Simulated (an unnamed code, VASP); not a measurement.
# Two plane-wave programs on SnSe

POSCAR

```
SnSe
1.0
    4.6057085383      0.0000000000      0.0000000000
    0.0000000000      4.1195433798      0.0000000000
    0.0000000000      0.0000000000     28.9676653036
Sn Se
2 2
Direct
    0.0973393797      0.0000000000      0.3785235731
    0.5973393797      0.5000000000      0.2773801665
    0.5026606203      0.5000000000      0.3694592041
    0.0026606203      0.0000000000      0.2864445355
```

File INCAR.step1:

```
SYSTEM = SnSe
PREC = Accurate
ENCUT = 440
ISMEAR = 0
SIGMA = 0.01
LREAL = .False.
LASPH = .True.
NELM = 120
LDIPOL = .True.
IDIPOL = 3
DIPOL = 0.5 0.5 0.328
NBANDS = 28
GGA = PE
ALGO = Normal
EDIFF = 1E-5
LWAVE = .True.
LCHARG = .False.
GGA_COMPAT = .False.
NELMDL = -8
```

File INCAR.step2:

```
SYSTEM = SnSe
PREC = Accurate
ENCUT = 440
EDIFF = 1E-6
ISMEAR = 0
SIGMA = 0.01
LREAL = .False.
LASPH = .True.
NELM = 120
ALGO = Normal
ISIF = 2
LWAVE = .False.
LCHARG = .False.
LDIPOL = .True.
IDIPOL = 3
DIPOL = 0.5 0.5 0.328
METAGGA = R2SCAN
LMIXTAU = .True.
NBANDS = 28
ISTART = 1
GGA_COMPAT = .False.
```

Contents of KPOINTS:

```
Automatic mesh
0
Gamma
  6 6 1
  0 0 0
```

Input for the unnamed code:

```yaml
crystal:
  lattice:
    - [4.6057085383, 0.0, 0.0]
    - [0.0, 4.1195433798, 0.0]
    - [0.0, 0.0, 28.9676653036]
  atoms:
    - { symbol: Sn, position: [0.0973393797, 0.0, 0.3785235731] }
    - { symbol: Se, position: [0.5026606203, 0.5, 0.3694592041] }
    - { symbol: Sn, position: [0.5973393797, 0.5, 0.2773801665] }
    - { symbol: Se, position: [0.0026606203, 0.0, 0.2864445355] }
  periodic: [true, true, false]
kpoints:
  mp_grid: { grid: [6, 6, 1] }
  band_path:
    path:
      - [0.0, 0.0, 0.0]
      - [0.5, 0.0, 0.0]
      - [0.5, 0.5, 0.0]
      - [0.0, 0.5, 0.0]
      - [0.4, 0.0, 0.0]
      - [0.393229, 0.0, 0.0]
      - [0.0, 0.411458, 0.0]
    npoints: 1
hamiltonian:
  xc: r2scan
scf:
  occupations: { method: fixed }
  n_extra_bands: 5
output:
  forces: true
  stress: true
  eigenvalues: true
```

Change from the starting cell: uniaxial_y strain -1.0%.

Alike in both runs: task single point; functional r2SCAN; k mesh 6 × 6 × 1; no spin polarisation.

|  | VASP | unnamed code |
| --- | --- | --- |
| version | VASP 6.6.1 | unnamed code |
| potentials or method | VASP PAW PBE potentials, release 64 (Sn_d, Se) | plane waves, PAW |
| plane-wave cutoff (eV) | 440 | 500 |
| occupations | gaussian, width 0.01 eV | fixed |
| valence electrons in the cell | 40 | 60 |

The unnamed code gave:

* gap on the k mesh at the Fermi level (eV): 1.75
* rms of the force components (eV/Å): 0.002

Task: Which values does VASP return?

Result: gap on the k mesh at the Fermi level (eV): 1.75; rms of the force components (eV/Å): 0.010.

VASP's potentials were made for PBE, not for r2SCAN. VASP's potentials hold 40 valence electrons a cell and the unnamed code's 60, so a difference there can come from the potentials and not from the codes.

How long it took:

- unnamed code: 27 s of wall time on 2 threads of an AMD EPYC 7R13 (Zen 3), started by `dft run input.yaml --threads 2 --pin off --max-ram 20275MiB --backend cpu --events-out ev --progress --plain --runs-dir out`.

Each time is that of a single run on a shared host, so it is rough. A run may also have computed things that aren't shown. The unnamed code was a development build. These times show the scale of the cost.
